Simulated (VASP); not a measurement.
Something may be wrong with this VASP 6.6.1 calculation of CaS.

Contents of POSCAR:

```
CaS
1.0
    0.0000000000      2.8430000000      2.8430000000
    2.8430000000      0.0000000000      2.8430000000
    2.8430000000      2.8430000000      0.0000000000
Ca S
1 1
Direct
    0.0000000000      0.0000000000      0.0000000000
    0.5000000000      0.5000000000      0.5000000000
```

Contents of INCAR.step1:

```
SYSTEM = CaS
GGA = PE
ISMEAR = 0
SIGMA = 0.03
LWAVE = .FALSE.
LCHARG = .TRUE.
NBANDS = 24
PREC = Accurate
LASPH = .TRUE.
LREAL = .FALSE.
ALGO = Normal
EDIFF = 1E-6
NELM = 120
GGA_COMPAT = .FALSE.
ENCUT = 300
EFERMI = MIDGAP
```

File KPOINTS.step1:

```
k-points
0
Gamma
  7 7 7
```

Contents of INCAR.step2:

```
SYSTEM = CaS
GGA = PE
ISMEAR = -5
LWAVE = .FALSE.
LCHARG = .FALSE.
NBANDS = 24
PREC = Accurate
LASPH = .TRUE.
LREAL = .FALSE.
ALGO = Normal
EDIFF = 1E-6
NELM = 92
GGA_COMPAT = .FALSE.
ENCUT = 300
EFERMI = MIDGAP
NEDOS = 2001
LORBIT = 11
EMIN = -13.0295
EMAX = 11.9705
ICHARG = 11
```

KPOINTS.step2

```
Automatic mesh
0
Gamma
  1 1 1
  0 0 0
```

Potentials or basis: VASP PAW PBE potentials, release 64 (Ca_sv, S).

Launch:

```bash
$ cat potpaw_PBE.64/Ca_sv/POTCAR potpaw_PBE.64/S/POTCAR > POTCAR
$ cp INCAR.step1 INCAR
$ cp KPOINTS.step1 KPOINTS
$ mpirun -np 1 vasp_std > vasp.out
$ cp INCAR.step2 INCAR
$ cp KPOINTS.step2 KPOINTS
$ mpirun -np 1 vasp_std > vasp.out
```

OUTCAR:

```text
SYSTEM = CaS
   GGA = PE
   ISMEAR = -5
   PREC = Accurate
   LASPH = .TRUE.
   LREAL = .FALSE.
   EDIFF = 1E-6
   NELM = 92
   ENCUT = 300
   EFERMI = MIDGAP
   LORBIT = 11
   EMIN = -13.0295
   ICHARG = 11

|       ---->  I REFUSE TO CONTINUE WITH THIS SICK JOB ... BYE!!! <----       |
|                                                                             |
 -----------------------------------------------------------------------------
```

On the terminal:

```text
POSCAR found type information on POSCAR CaS
 POSCAR found :  2 types and       2 ions
[... 17 lines left out ...]

1
```

Q: Diagnose the run.

A: The program refused the input. The input holds a flaw that was put in on purpose: tetrahedra on too few k points (KPAR = left out; k = 1 × 1 × 1).

A sound run on the same cell differs in these lines of the main input:
```diff
@@ -12 +12 @@
-NELM = 92
+NELM = 120
```
